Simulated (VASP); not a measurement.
Here is a VASP 6.6.1 calculation.

INCAR

```
PREC = Accurate
ENCUT = 600
EDIFF = 1E-7
ISMEAR = -1
SIGMA = 0.05
LREAL = False
LASPH = True
NELM = 80
ALGO = Normal
ISIF = 3
LWAVE = False
LCHARG = False
GGA = PS
IBRION = 2
NSW = 60
EDIFFG = -0.005
PSTRESS = 2900.0
```

KPOINTS

```
Automatic mesh
0
Gamma
  26 26 26
```

The input POSCAR:

```
Be
1.0
   -1.5150275786      1.5150275786      0.8332651682
    1.5150275786     -1.5150275786      0.8332651682
    1.5150275786      1.5150275786     -0.8332651682
Be
2
Direct
   -0.3750000000     -0.1250000000     -0.2500000000
    0.3750000000      0.1250000000      0.2500000000
```

Potentials or basis: VASP PAW PBE potentials, release 64 (Be).

Run with:

```console
$ cat potpaw_PBE.64/Be/POTCAR > POTCAR
$ mpirun -np 1 vasp_std > vasp.out
```

(1) Predict the space group after relaxing (to 0.1 Å).

(2) What does it give for the relaxed volume?

Answers

(1) I4_1/amd (No. 141).

(2) 3.96 Å³/atom.

Caveat: the cell is relaxed towards a set pressure, so the run minimises the enthalpy, not the energy; the PAW data sets were made with another functional, which shifts forces and pressure a little.

Cost: the PBEsol cell relaxation behind this (2 atoms in its input) took 1.8 min of wall time on one MPI rank of Intel Xeon 6975P-C (Granite Rapids). The host was shared with other jobs, which can slow a run.
